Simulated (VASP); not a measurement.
# Cd2SO (P-6m2) in VASP: relaxation of cell and atoms with PBE

Aim: the relaxation of cell and atoms of Cd2SO with PBE.

Everything below comes from runs of VASP 6.6.1. Logs are shortened: lines on timing, memory, paths and dates and some standing lists are left out, and cuts for length are marked.

### Step 1. The cell of the first run

It takes space group P-6m2 (No. 187, hexagonal). The conventional cell has a = 4.142 Å, b = 4.142 Å, c = 5.245 Å, α = 90.00°, β = 90.00°, γ = 120.00°. Within 3.5 Å of Cd (site symmetry 3m) lie 2 Cd at 2.62 Å and 3 S at 2.73 Å and 3 O at 2.73 Å. S (site symmetry -6m2) has 6 Cd at 2.73 Å and 6 O at 3.55 Å within 3.6 Å. O (site symmetry -6m2) has 6 Cd at 2.73 Å and 6 S at 3.55 Å within 3.6 Å.

The cell was generated, and may not be a known phase.

### Step 2. Relaxation of cell and atoms, PBE

INCAR reads:

```
SYSTEM = Cd2SO
PREC = Accurate
ENCUT = 600
EDIFF = 1E-7
ISMEAR = 0
SIGMA = 0.15
LREAL = .FALSE.
LASPH = .TRUE.
NELM = 120
ALGO = Normal
ISIF = 3
LWAVE = .FALSE.
LCHARG = .FALSE.
GGA = PE
IBRION = 2
NSW = 36
EDIFFG = -0.08
GGA_COMPAT = .FALSE.
NELMIN = 4
```

KPOINTS reads:

```
regular mesh
0
G
  4 4 3
  0 0 0
```

POSCAR reads:

```
Cd2SO
1.0
    4.1421457100      0.0000000000      0.0000000000
   -2.0710728600      3.5872034200      0.0000000000
    0.0000000000      0.0000000000      5.2450552300
Cd S O
2 1 1
Direct
    0.0000000000      0.0000000000      0.2501881100
    0.0000000000      0.0000000000      0.7498118900
    0.6666666700      0.3333333300      0.5000000000
    0.3333333300      0.6666666700      0.0000000000
```

Potentials or basis: VASP PAW PBE potentials, release 64 (Cd, S, O).

On the command line:

```sh
> cat potpaw_PBE.64/Cd/POTCAR potpaw_PBE.64/S/POTCAR potpaw_PBE.64/O/POTCAR > POTCAR
> mpirun -np 1 vasp_std > vasp.out
```

OUTCAR:

```text
SYSTEM = Cd2SO
   PREC = Accurate
   ENCUT = 600
   EDIFF = 1E-7
   ISMEAR = 0
   LREAL = .FALSE.
   LASPH = .TRUE.
   NELM = 120
   ISIF = 3
   GGA = PE
   IBRION = 2
   NSW = 36
   EDIFFG = -0.08
   NELMIN = 4

 ion  position               nearest neighbor table
   1  0.000  0.000  0.250-   2 2.62   2 2.62   3 2.73   3 2.73   3 2.73   4 2.73   4 2.73   4 2.73

   2  0.000  0.000  0.750-   1 2.62   1 2.62   3 2.73   3 2.73   3 2.73   4 2.73   4 2.73   4 2.73

   3  0.667  0.333  0.500-   1 2.73   2 2.73   1 2.73   2 2.73   1 2.73   2 2.73
   4  0.333  0.667  0.000-   1 2.73   2 2.73   1 2.73   2 2.73   1 2.73   2 2.73

  LATTYP: Found a hexagonal cell.
 ALAT       =     4.1421457100
 C/A-ratio  =     1.2662652638

  Lattice vectors:

 A1 = (   4.1421457100,   0.0000000000,   0.0000000000)
 A2 = (  -2.0710728600,   3.5872034200,   0.0000000000)
 A3 = (   0.0000000000,   0.0000000000,   5.2450552300)

Analysis of symmetry for initial positions (statically):
=====================================================================
 Subroutine PRICEL returns:
 Original cell was already a primitive cell.

 Routine SETGRP: Setting up the symmetry group for a
 hexagonal supercell.

 Subroutine GETGRP returns: Found 12 space group operations
 (whereof 12 operations were pure point group operations)
 out of a pool of 24 trial point group operations.

The static configuration has the point symmetry D_3h.

Analysis of symmetry for dynamics (positions and initial velocities):
=====================================================================
 Subroutine PRICEL returns:
 Original cell was already a primitive cell.

 Routine SETGRP: Setting up the symmetry group for a
 hexagonal supercell.

 Subroutine GETGRP returns: Found 12 space group operations
 (whereof 12 operations were pure point group operations)
 out of a pool of 24 trial point group operations.

The dynamic configuration has the point symmetry D_3h.

 Subroutine INISYM returns: Found 12 space group operations
 (whereof 12 operations are pure point group operations),
 and found     1 'primitive' translations

----------------------------------------------------------------------------------------

                                     Primitive cell

  volume of cell :      77.9348

  direct lattice vectors                    reciprocal lattice vectors
     4.142145710  0.000000000  0.000000000     0.241420768  0.139384346  0.000000000
    -2.071072860  3.587203420  0.000000000     0.000000000  0.278768691  0.000000000
     0.000000000  0.000000000  5.245055230     0.000000000  0.000000000  0.190655762

  length of vectors
     4.142145710  4.142145720  5.245055230     0.278768691  0.278768691  0.190655762

  position of ions in fractional coordinates (direct lattice)
     0.000000000  0.000000000  0.250188110
     0.000000000  0.000000000  0.749811890
     0.666666670  0.333333330  0.500000000
     0.333333330  0.666666670  0.000000000

  ion indices of the primitive-cell ions
   primitive index   ion index
                 1           1
                 2           2
                 3           3
                 4           4

----------------------------------------------------------------------------------------

 KPOINTS: regular mesh

Automatic generation of k-mesh.
 Grid dimensions read from file:
 generate k-points for:    4    4    3

 Generating k-lattice:

  Cartesian coordinates                     Fractional coordinates (reciprocal lattice)
     0.060355192  0.034846086  0.000000000     0.250000000  0.000000000  0.000000000
     0.000000000  0.069692173  0.000000000     0.000000000  0.250000000  0.000000000
     0.000000000  0.000000000  0.063551921     0.000000000  0.000000000  0.333333333

  Length of vectors
     0.069692173  0.069692173  0.063551921

  Shift w.r.t. Gamma in fractional coordinates (k-lattice)
     0.000000000  0.000000000  0.000000000

 Subroutine IBZKPT returns following result:
 ===========================================

 Found      8 irreducible k-points:

 Following reciprocal coordinates:
            Coordinates               Weight
  0.000000  0.000000  0.000000      1.000000
  0.250000 -0.000000  0.000000      6.000000
  0.500000 -0.000000  0.000000      3.000000
  0.250000  0.250000  0.000000      6.000000
  0.000000  0.000000  0.333333      2.000000
  0.250000 -0.000000  0.333333     12.000000
  0.500000 -0.000000  0.333333      6.000000
  0.250000  0.250000  0.333333     12.000000
   k-points           NKPTS =      8   k-points in BZ     NKDIM =      8   number of bands    NBANDS=     22
   number of dos      NEDOS =    301   number of ions     NIONS =      4
   total plane-waves  NPLWV =  54432
   dimension x,y,z NGX =    36 NGY =   36 NGZ =   42
   dimension x,y,z NGXF=    72 NGYF=   72 NGZF=   84
   ions per type =               2   1   1
   NGX,Y,Z   is equivalent  to a cutoff of  14.45, 14.45, 13.31 a.u.
   NGXF,Y,Z  is equivalent  to a cutoff of  28.90, 28.90, 26.62 a.u.
 SYSTEM =  Cd2SO
   PREC   = accura    normal or accurate (medium, high low for compatibility)
   ISTART =      0    job   : 0-new  1-cont  2-samecut
   ICHARG =      2    charge: 1-file 2-atom 10-const
   ISPIN  =      1    spin polarized calculation?
   LNONCOLLINEAR =      F non collinear calculations
   LSORBIT =      F    spin-orbit coupling
   LASPH  =      T    aspherical Exc in radial PAW
   ENCUT  =  600.0 eV  44.10 Ry    6.64 a.u.   8.27  8.27 10.48*2*pi/ulx,y,z
   NELM   =    120;   NELMIN=  4; NELMDL= -5     # of ELM steps
   EDIFF  = 0.1E-06   stopping-criterion for ELM
   LREAL  =      F    real-space projection
   EDIFFG = -.8E-01   stopping-criterion for IOM
   NSW    =     36    number of steps for IOM
   IBRION =      2    ionic relax: 0-MD 1-quasi-New 2-CG
   NFREE  =      1    steps in history (QN), initial steepest desc. (CG)
   ISIF   =      3    stress and relaxation
   ISYM   =      2    0-nonsym 1-usesym 2-fastsym
   POTIM  = 0.5000    time-step for ionic-motion
   TEBEG  =    0.0;   TEEND  =   0.0 temperature during run
   PSTRESS=    0.0 pullay stress
   NELECT =      36.0000    total number of electrons
   NUPDOWN=      -1.0000    fix difference up-down
   EMIN   =  10.00;   EMAX   =-10.00  energy-range for DOS
   EFERMI =   0.00;   METHOD = LEGACY
   ISMEAR =     0;   SIGMA  =   0.15  broadening in eV -4-tet -1-fermi 0-gaus
   EFERMI_NEDOS =   21; number of points for ismear=-14 and -15
   IALGO  =     38    algorithm
   IMIX   =      4    mixing-type and parameters
     AMIX     =   0.40;   BMIX     =  1.00
     AMIX_MAG =   1.60;   BMIX_MAG =  1.00
  volume/ion in A,a.u.               =      19.48       131.48
  Fermi-wavevector in a.u.,A,eV,Ry     =   1.265509  2.391465 21.789902  1.601513
  Thomas-Fermi vector in A             =   2.398758
   LORBIT       =      0    0 simple, 1 ext, 2 COOP (PROOUT), +10 PAW based schemes
   GGA     = PE    functional components
   LHFCALC =     F    Hartree Fock is set to
   AEXX    =    0.0000 exact exchange contribution
   IVDW    =     0    specifies the selected vdW correction
   LEPSILON=     F    determine dielectric tensor
   LRPA    =     F    only Hartree local field effects (RPA)
 conjugate gradient relaxation of ions
 non-spin polarized calculation
 Gauss-broadening in eV      SIGMA  =   0.15
  energy-cutoff  :      600.00
  volume of cell :       77.93
 maximum number of plane-waves:      2667
 NGX is ok and might be reduce to    36

--------------------------------------- Ionic step        1  -------------------------------------------

 number of electron      36.0000007 magnetization

 Free energy of the ion-electron system (eV)
  ---------------------------------------------------
  ext. energy  EPLUGINS =         0.00000000
  ---------------------------------------------------
  free energy    TOTEN  =       -11.39510547 eV

  energy without entropy =      -11.38643141  energy(sigma->0) =      -11.39076844

------------------------ aborting loop because EDIFF is reached ----------------------------------------

  FORCE on cell =-STRESS in cart. coord.  units (eV):
  Direction    XX          YY          ZZ          XY          YZ          ZX
  --------------------------------------------------------------------------------------
  -------------------------------------------------------------------------------------
  Total       -5.6393224     -5.6393224      7.2265698      0.0000000      0.0000000      0.0000000
  in kB     -115.9327301   -115.9327307    148.5632326      0.0000002      0.0000000      0.0000000
  external PRESSURE =     -27.7674094 kB  Pullay stress =       0.0000000 kB

 VOLUME and BASIS-vectors are now :
 -----------------------------------------------------------------------------
  energy-cutoff  :      600.00
  volume of cell :       77.93
      direct lattice vectors                 reciprocal lattice vectors
     4.142145710  0.000000000  0.000000000     0.241420768  0.139384346  0.000000000
    -2.071072860  3.587203420  0.000000000     0.000000000  0.278768691  0.000000000
     0.000000000  0.000000000  5.245055230     0.000000000  0.000000000  0.190655762

 POSITION                                       TOTAL-FORCE (eV/Angst)
 -----------------------------------------------------------------------------------
      0.00000      0.00000      1.31225        -0.000000      0.000000     -1.049980
      0.00000      0.00000      3.93280        -0.000000      0.000000      1.049980
      2.07107      1.19573      2.62253         0.000000      0.000000      0.000000
     -0.00000      2.39147      0.00000         0.000000     -0.000000      0.000000
 -----------------------------------------------------------------------------------
    total drift:                                0.000015     -0.000009      0.000000

  FREE ENERGIE OF THE ION-ELECTRON SYSTEM (eV)
  ---------------------------------------------------
  free  energy   TOTEN  =       -11.3951054689 eV
[... 207 lines left out ...]
 VOLUME and BASIS-vectors are now :
 -----------------------------------------------------------------------------
  energy-cutoff  :      600.00
  volume of cell :       70.32
      direct lattice vectors                 reciprocal lattice vectors
     3.606877206  0.000000001  0.000000000     0.277248141  0.160069289 -0.000000000
    -1.803438607  3.123647294 -0.000000000    -0.000000000  0.320138577 -0.000000000
     0.000000000  0.000000000  6.241232343    -0.000000000  0.000000000  0.160224767

 POSITION                                       TOTAL-FORCE (eV/Angst)
 -----------------------------------------------------------------------------------
      1.80344      3.12365      1.42137        -0.000000     -0.000000     -0.149212
      0.00000      0.00000      4.81986         0.000000      0.000000      0.149212
      1.80344      1.04122      3.12062         0.000000     -0.000000      0.000000
     -0.00000      2.08243     -0.00000         0.000000      0.000000     -0.000000
 -----------------------------------------------------------------------------------
    total drift:                                0.000013     -0.000007     -0.000000

  FREE ENERGIE OF THE ION-ELECTRON SYSTEM (eV)
  ---------------------------------------------------
  free  energy   TOTEN  =       -12.8794289165 eV

  energy  without entropy=      -12.8729584595  energy(sigma->0) =      -12.87619369

--------------------------------------- Ionic step        8  -------------------------------------------

 number of electron      35.9999993 magnetization

 Free energy of the ion-electron system (eV)
  ---------------------------------------------------
  ext. energy  EPLUGINS =         0.00000000
  ---------------------------------------------------
  free energy    TOTEN  =       -12.88153092 eV

  energy without entropy =      -12.87504634  energy(sigma->0) =      -12.87828863

 E-fermi :   2.7131     XC(G=0): -10.6571

 val. band max:        2.6399821633   @ k =   0.0000   0.0000   0.0000
 cond. band min:       3.4311572768   @ k =   0.0000   0.0000   0.3333
 fundamental gap:      0.7911751135
 Fermi energy:         2.7131000694

 k-point     1 :       0.0000    0.0000    0.0000
  band No.  band energies     occupation
      1     -14.2298      2.00000
      2     -10.2067      2.00000
      3      -5.7733      2.00000
      4      -5.5087      2.00000
      5      -5.5087      2.00000
      6      -5.2248      2.00000
[... 14 lines left out ...]
     21       9.0493      0.00000
     22      10.7661      0.00000

 k-point     2 :       0.2500   -0.0000    0.0000
  band No.  band energies     occupation
      1     -14.1236      2.00000
      2      -9.8915      2.00000
      3      -5.7682      2.00000
      4      -5.5112      2.00000
      5      -5.3255      2.00000
      6      -5.3147      2.00000
[... 177 lines left out ...]
 VOLUME and BASIS-vectors are now :
 -----------------------------------------------------------------------------
  energy-cutoff  :      600.00
  volume of cell :       69.93
      direct lattice vectors                 reciprocal lattice vectors
     3.604004823  0.000000001  0.000000000     0.277469107  0.160196864 -0.000000000
    -1.802002415  3.121159737  0.000000000    -0.000000000  0.320393727 -0.000000000
     0.000000000  0.000000000  6.216908613    -0.000000000 -0.000000000  0.160851649

 POSITION                                       TOTAL-FORCE (eV/Angst)
 -----------------------------------------------------------------------------------
      0.00000      0.00000      1.40570         0.000000      0.000000      0.015926
      0.00000      0.00000      4.81121        -0.000000     -0.000000     -0.015926
      1.80200      1.04039      3.10845         0.000000      0.000000      0.000000
     -0.00000      2.08077      6.21691        -0.000000     -0.000000      0.000000
 -----------------------------------------------------------------------------------
    total drift:                                0.000012     -0.000007     -0.000000

  FREE ENERGIE OF THE ION-ELECTRON SYSTEM (eV)
  ---------------------------------------------------
  free  energy   TOTEN  =       -12.8815309235 eV

  energy  without entropy=      -12.8750463362  energy(sigma->0) =      -12.87828863

 reached required accuracy - stopping structural energy minimisation
```

It took 2.1 min on 1 thread of Intel Xeon 8481C, shared host; peak memory 0.25 GiB.

What came out:

* Free energy: -12.8815 eV
* Relaxed volume: 17.48 Å³/atom
* Relaxed cell: a = 3.604 Å, b = 3.604 Å, c = 6.217 Å, α = 90.00°, β = 90.00°, γ = 120.00°
* Space group after relaxing (to 0.1 Å): P-6m2 (No. 187)
* Energy gained by relaxing: 371.6 meV/atom
* Ionic steps: 8
* Pressure after relaxing: 0.1 GPa
* Largest force after relaxing: 0.016 eV/Å
* Band gap on the k mesh: zero (filled and empty bands touch)

Forces on the atoms (eV/Å):
```
Cd   0.000  0.000  0.016
Cd   0.000  0.000 -0.016
S    0.000  0.000  0.000
O    0.000  0.000  0.000
```

The path:
| step | energy change (eV) | largest force (eV/Å) | pressure (GPa) | volume (Å³) |
| --- | --- | --- | --- | --- |
| 1 | 0.0000 | 1.0500 | -2.78 | 77.93 |
| 2 | -1.0896 | 0.6361 | -1.95 | 73.59 |
| 3 | -1.3959 | 0.4145 | 4.70 | 66.40 |
| 4 | -1.4591 | 0.5203 | 2.16 | 68.55 |
| 5 | -1.4585 | 0.5106 | 2.41 | 68.31 |
| 6 | -1.4793 | 0.0006 | -1.61 | 71.24 |
| 7 | -1.4843 | 0.1492 | -0.46 | 70.32 |
| 8 | -1.4864 | 0.0159 | 0.06 | 69.93 |

Final structure:
```yaml
crystal:
  lattice:
    - [3.60400, 0.00000, 0.00000]
    - [-1.80200, 3.12116, 0.00000]
    - [0.00000, 0.00000, 6.21691]
  atoms:
    - { symbol: Cd, position: [0.00000, 0.00000, 0.22611] }
    - { symbol: Cd, position: [0.00000, 0.00000, 0.77389] }
    - { symbol: S, position: [0.66667, 0.33333, 0.50000] }
    - { symbol: O, position: [0.33333, 0.66667, 0.00000] }
```

Caveat: the k points lie up to 0.50 Å⁻¹ apart in the final cell; semilocal functionals underestimate gaps, and a narrow one can read as zero; a cell axis changed by over 15 % at a fixed basis, so the end point is rough.

The gap in the log of VASP goes by the Fermi energy; the results here count the filled bands.